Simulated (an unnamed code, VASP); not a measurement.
**Two plane-wave programs on TiNi**

```
CELL_PARAMETERS angstrom
2.95788 0.00000 0.00000
0.00000 2.95788 0.00000
0.00000 0.00000 2.95788
ATOMIC_POSITIONS crystal
Ti 0.50000 0.50000 0.50000
Ni 0.00000 0.00000 0.00000
```

Change from the starting cell: volume scaled by 0.97, PAW files.

Alike in both runs: task electric field gradients; functional r2SCAN; k mesh 14 × 14 × 14; occupations fermi-dirac, width 0.05 eV; no spin polarisation.

```csv
,VASP,unnamed code
version,VASP 6.6.1,unnamed code
potentials or method,"VASP PAW PBE potentials, release 64 (Ti_sv, Ni)","PAW with the unnamed code's default frozen-core files, scalar-relativistic"
plane-wave cutoff (eV),520,500
valence electrons in the cell,22,30
```

The unnamed code gave:

* pressure (GPa): 5.7

Problem. What did VASP give for the same quantities?

Solution. Pressure (GPa): 6.3.

VASP's potentials were made for PBE, not for r2SCAN. VASP's potentials hold 22 valence electrons a cell and the unnamed code's 30, so a difference there can come from the potentials and not from the codes.

Time and hardware:

- unnamed code: 5.6 s of wall time on 1 thread (processor not recorded), started by `dft run input.yaml --threads 1 --pin off --max-ram 2048MiB --backend cpu --events-out ev --progress --plain --runs-dir out`.

Each run was timed once on a shared host, so it is rough. A time includes anything else that the run computed. The unnamed code was a development build.
